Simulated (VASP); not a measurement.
A run of VASP 6.6.1:

INCAR

```
PREC = Accurate ; ENCUT = 520
EDIFF = 1E-6 ; ISMEAR = 0
SIGMA = 0.05 ; LREAL = F
LASPH = T ; NELM = 120
ALGO = Normal ; ISIF = 2
LWAVE = F ; LCHARG = T
GGA = PE ; LELF = T
LVHAR = T ; NBANDS = 141
GGA_COMPAT = F
```

The input KPOINTS:

```
Automatic mesh
0
Gamma
  6 6 2
```

File POSCAR:

```
BaTiO3
1.0
    5.6840752847      0.0000000000      0.0000000000
   -2.8420376423      4.9225535936      0.0000000000
    0.0000000000      0.0000000000     14.4919037545
Ba Ti O
6 6 18
Direct
    0.3333333333      0.6666666667      0.1143723622
    0.0000000000      1.0000000000      0.2500000000
    0.6666666667      0.3333333333      0.3856276378
    0.3333333333      0.6666666667      0.8856276378
    0.0000000000      1.0000000000      0.7500000000
    0.6666666667      0.3333333333      0.6143723622
    0.0000000000      0.0000000000      0.0000000000
    0.6666666667      0.3333333333      0.1554456566
    0.3333333333      0.6666666667      0.3445543434
    0.6666666667      0.3333333333      0.8445543434
    0.3333333333      0.6666666667      0.6554456566
    1.0000000000      1.0000000000      0.5000000000
    0.8383702348      0.1616297652      0.0890447052
    0.5000000000      0.5000000000      0.2500000000
    0.1616297652      0.8383702348      0.4109552948
    0.8383702348      0.6767404697      0.0890447052
    0.5000000000      0.0000000000      0.2500000000
    0.1616297652      0.3232595303      0.4109552948
    0.3232595303      0.1616297652      0.0890447052
    0.0000000000      0.5000000000      0.2500000000
    0.6767404697      0.8383702348      0.4109552948
    0.8383702348      0.1616297652      0.9109552948
    0.5000000000      0.5000000000      0.7500000000
    0.1616297652      0.8383702348      0.5890447052
    0.8383702348      0.6767404697      0.9109552948
    0.5000000000      0.0000000000      0.7500000000
    0.1616297652      0.3232595303      0.5890447052
    0.3232595303      0.1616297652      0.9109552948
    0.0000000000      0.5000000000      0.7500000000
    0.6767404697      0.8383702348      0.5890447052
```

Potentials or basis: VASP PAW PBE potentials, release 64 (Ba_sv, Ti_sv, O).

The run is started by

```bash
$ cat potpaw_PBE.64/Ba_sv/POTCAR potpaw_PBE.64/Ti_sv/POTCAR potpaw_PBE.64/O/POTCAR > POTCAR
$ mpirun -np 1 vasp_std > vasp.out
```

Hardware: 1 thread of Intel(R) Xeon(R) 6975P-C (Granite Rapids), on a shared host.

Q: Estimate the wall time of this run.

A: It took 20 min on 1 thread of Intel(R) Xeon(R) 6975P-C (Granite Rapids), with other jobs on the host, peak memory 0.83 GiB. Counts: scf iterations 19, k points 14.
